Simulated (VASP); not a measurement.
## Si: single point with PBE+D3(BJ)

The system is Si, a slab with vacuum.

```
CELL_PARAMETERS angstrom
3.84720 0.00000 0.00000
-1.92360 3.33177 0.00000
0.00000 0.00000 18.44470
ATOMIC_POSITIONS crystal
Si 0.33333 0.66667 0.26958
Si 0.66667 0.33333 0.24397
Si 0.50000 0.33333 0.52561
Si 0.83333 0.00000 0.50000
```

```yaml
Program: VASP 6.6.1
Task: single point
Functional: PBE
Dispersion: D3(BJ)
Potentials_or_basis: VASP PAW PBE potentials, release 64 (Si)
Cutoff: 400 eV
k_mesh: 9 × 9 × 1
Occupations: gaussian, width 0.1 eV
Spin: no spin polarisation
Dipole_correction: yes
Further_INCAR_settings: ALGO = Normal; EDIFF = 1e-06; NBANDS = 16; NELMDL = -8
```

```
Largest force              : 0.107 eV/Å
Band gap on the k mesh     : 0.20 eV
Dispersion energy per atom : -0.232 eV
```

Forces in eV/Å, atoms in the order of the input:
```
Si   0.012  0.004  0.107
Si  -0.003  0.001  0.050
Si   0.003 -0.001 -0.050
Si  -0.012 -0.004 -0.107
```

Levels at points of the mesh, in eV from the valence-band top:
```csv
k point,band 5,band 6,band 7,band 8,band 9,band 10,band 11,band 12
"(0.00, 0.00, 0.00)",-1.08,-1.08,-1.07,-1.06,2.16,2.18,2.30,3.14
```

It took 3.2 min on 1 thread of Intel(R) Xeon(R) Processor (Emerald Rapids) (shared host), peak memory 0.32 GiB.
